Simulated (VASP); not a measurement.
Here is a VASP 6.6.1 calculation.

Contents of INCAR:

```
SYSTEM = B32HN32
ALGO     = Normal         ! electronic algorithm
EDIFF    = 1E-6           ! SCF threshold, eV
ENCUT    = 520            ! plane-wave cutoff, eV
GGA      = PS             ! functional
ISIF     = 2              ! what is computed and relaxed
ISMEAR   = -1             ! smearing method
ISYM     = 0            
LASPH    = .True.         ! aspherical terms in the spheres
LCHARG   = .False.        ! write CHGCAR
LREAL    = Auto         
LWAVE    = .False.        ! write WAVECAR
NBANDS   = 166            ! bands
NELECT   = 256.0        
NELM     = 80             ! most SCF steps
PREC     = Accurate       ! precision mode
SIGMA    = 0.05           ! smearing width, eV
```

The input KPOINTS:

```
Automatic mesh
0
Gamma
  1 1 1
  0.25 0.25 0.25
```

Contents of POSCAR:

```
B32HN32
1.0
    7.2115910000      0.0000000000      0.0000000000
    0.0000000000      7.2115910000      0.0000000000
    0.0000000000      0.0000000000      7.2115910000
B N H
32 32 1
Direct
    0.9988390000      0.0015500000      0.0005460000
    0.9977480000      0.0008970000      0.5010450000
    0.0000180000      0.5025720000      0.9994630000
    0.9986570000      0.5018960000      0.5003600000
    0.4980560000      0.0012440000      0.9979840000
    0.4983090000      0.9922650000      0.5084610000
    0.5006300000      0.5059270000      0.9958060000
    0.4974340000      0.5041380000      0.5002610000
    0.2483500000      0.2509500000      0.9979840000
    0.2393720000      0.2512010000      0.5084600000
    0.2486540000      0.7517310000      0.0005460000
    0.2480020000      0.7506390000      0.5010450000
    0.7530340000      0.2535230000      0.9958080000
    0.7512450000      0.2503280000      0.5002620000
    0.7496790000      0.7529130000      0.9994620000
    0.7490040000      0.7515500000      0.5003600000
    0.2471780000      0.0000740000      0.2477050000
    0.2474200000      0.0003120000      0.7521100000
    0.2489150000      0.5025960000      0.2515100000
    0.2482490000      0.5021270000      0.7503910000
    0.7497030000      0.0018080000      0.2515080000
    0.7492350000      0.0011420000      0.7503930000
    0.7535920000      0.5064870000      0.2468430000
    0.7493800000      0.5022740000      0.7490830000
    0.9994460000      0.2519190000      0.2500380000
    0.9973810000      0.2516020000      0.7514810000
    0.9993720000      0.7522650000      0.2501460000
    0.9985900000      0.7514840000      0.7503780000
    0.5224070000      0.2752980000      0.2177690000
    0.4986850000      0.2515780000      0.7501750000
    0.4990240000      0.7523390000      0.2500370000
    0.4987070000      0.7502740000      0.7514790000
    0.1252250000      0.1276920000      0.1257310000
    0.1201150000      0.1260500000      0.6293280000
    0.1249100000      0.6269300000      0.1260410000
    0.1236470000      0.6265610000      0.6255430000
    0.6258850000      0.1279510000      0.1223520000
    0.6235630000      0.1262830000      0.6253510000
    0.6249570000      0.6285310000      0.1244520000
    0.6239210000      0.6264980000      0.6248490000
    0.3750590000      0.3787780000      0.1223500000
    0.3733910000      0.3764550000      0.6253480000
    0.3747970000      0.8781180000      0.1257320000
    0.3731560000      0.8730050000      0.6293290000
    0.8756360000      0.3778500000      0.1244540000
    0.8736050000      0.3768160000      0.6248490000
    0.8740370000      0.8778050000      0.1260410000
    0.8736670000      0.8765420000      0.6255430000
    0.3628190000      0.1157190000      0.3925120000
    0.3739110000      0.1268040000      0.8749680000
    0.3740870000      0.6272060000      0.3753230000
    0.3741130000      0.6271880000      0.8755840000
    0.8743120000      0.1269820000      0.3753220000
    0.8742950000      0.1270070000      0.8755850000
    0.8748070000      0.6277010000      0.3753920000
    0.8743570000      0.6272510000      0.8752000000
    0.1242010000      0.3761450000      0.3760300000
    0.1242870000      0.3771250000      0.8753420000
    0.1243170000      0.8772110000      0.3759540000
    0.1236220000      0.8765160000      0.8766130000
    0.6259730000      0.3788660000      0.3721930000
    0.6248520000      0.3777480000      0.8739650000
    0.6232500000      0.8770960000      0.3760280000
    0.6242310000      0.8771830000      0.8753400000
    0.4650730000      0.2179790000      0.3938270000
```

Potentials or basis: VASP PAW PBE potentials, release 64 (B, N, H).

Launch:

```bash
$ cat potpaw_PBE.64/B/POTCAR potpaw_PBE.64/N/POTCAR potpaw_PBE.64/H/POTCAR > POTCAR
$ mpirun -np 1 vasp_std > vasp.out
```

Estimate the largest force.

0.112 eV/Å.

Forces on the atoms (eV/Å):
```
B    0.059  0.055  0.064
B    0.051  0.047  0.052
B    0.052  0.061  0.058
B    0.039  0.060  0.051
B    0.064  0.064  0.066
B    0.077  0.047  0.043
B    0.067  0.052  0.055
B    0.048  0.031  0.037
B    0.063  0.065  0.066
B    0.046  0.078  0.043
B    0.055  0.061  0.064
B    0.047  0.053  0.050
B    0.050  0.066  0.056
B    0.031  0.048  0.037
B    0.059  0.052  0.059
B    0.059  0.041  0.051
B    0.028  0.028  0.043
B    0.057  0.057  0.054
B    0.042  0.049  0.047
B    0.052  0.052  0.055
B    0.050  0.042  0.047
B    0.053  0.051  0.055
B    0.040  0.040  0.090
B    0.052  0.051  0.052
B    0.046  0.052  0.052
B    0.052  0.082  0.052
B    0.050  0.051  0.085
B    0.051  0.052  0.053
B    0.027  0.025 -0.003
B    0.050  0.051  0.050
B    0.051  0.046  0.053
B    0.082  0.053  0.053
N   -0.047 -0.049 -0.057
N   -0.047 -0.084 -0.054
N   -0.048 -0.052 -0.059
N   -0.056 -0.055 -0.052
N   -0.038 -0.068 -0.055
N   -0.053 -0.064 -0.051
N   -0.055 -0.052 -0.058
N   -0.056 -0.053 -0.047
N   -0.068 -0.039 -0.054
N   -0.064 -0.052 -0.051
N   -0.048 -0.047 -0.057
N   -0.084 -0.046 -0.055
N   -0.051 -0.055 -0.058
N   -0.052 -0.056 -0.046
N   -0.052 -0.049 -0.059
N   -0.055 -0.056 -0.052
N    0.045  0.043  0.026
N   -0.051 -0.051 -0.056
N   -0.052 -0.047 -0.058
N   -0.071 -0.050 -0.067
N   -0.047 -0.052 -0.057
N   -0.050 -0.071 -0.067
N   -0.049 -0.050 -0.087
N   -0.053 -0.053 -0.055
N   -0.050 -0.059 -0.043
N   -0.060 -0.056 -0.055
N   -0.041 -0.041 -0.074
N   -0.055 -0.055 -0.053
N   -0.029 -0.030 -0.059
N   -0.050 -0.051 -0.050
N   -0.058 -0.051 -0.043
N   -0.056 -0.061 -0.055
H   -0.051 -0.052  0.023
```

Caveat: the k points lie up to 0.87 Å⁻¹ apart; the cell carries a net charge on a neutralising background, which shifts energy and pressure; the PAW data sets were made with another functional, which shifts forces and pressure a little.

Time and hardware: the PBEsol single point behind this (65 atoms in its input) took 16 min (wall time) on one MPI rank of AMD EPYC 7R13. The host was shared with other jobs.
